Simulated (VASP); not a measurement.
A run of VASP 6.6.1:

Contents of INCAR:

```
SYSTEM = ZnS3
PREC = Accurate ; ENCUT = 520
EDIFF = 1E-7 ; ISMEAR = 0
SIGMA = 0.02 ; LREAL = .FALSE.
LASPH = .TRUE. ; NELM = 60
ALGO = Normal ; ISIF = 2
LWAVE = .FALSE. ; LCHARG = .FALSE.
GGA = PE ; NBANDS = 40
```

The input KPOINTS:

```
regular mesh
0
G
  6 4 6
  0 0 0
```

Contents of POSCAR:

```
ZnS3
1.0
    5.7303910544      0.0000000000      0.0449265101
    0.0000000000      6.9782879607      0.0000000000
   -2.6303667365      0.0000000000      5.5483017840
Zn S
2 6
Direct
    0.8856037039      0.7536491849      0.8868111661
    0.8856037039      0.2463508151      0.8868111661
    0.6292050563      0.0000000000      0.6139004633
    0.7823430306      0.5000000000      0.0833616642
    0.9743695629      0.0000000000      0.5644221354
    0.6517656457      0.5000000000      0.3477032776
    0.2069146706      0.0000000000      0.9397535141
    0.9814956534      0.5000000000      0.6763724969
```

Potentials or basis: VASP PAW PBE potentials, release 64 (Zn, S).

Run with:

```bash
$ cat potpaw_PBE.64/Zn/POTCAR potpaw_PBE.64/S/POTCAR > POTCAR
$ mpirun -np 1 vasp_std > vasp.out
```

Hardware: 1 thread of Intel(R) Xeon(R) Platinum 8375C CPU @ 2.90GHz (Ice Lake), with other jobs on the host.

Q: How long does it take, and how much memory?

A: Wall time 10 min on 1 thread of Intel(R) Xeon(R) Platinum 8375C CPU @ 2.90GHz (Ice Lake) (shared host), peak memory 0.59 GiB. Counts: scf iterations 17, k points 60.
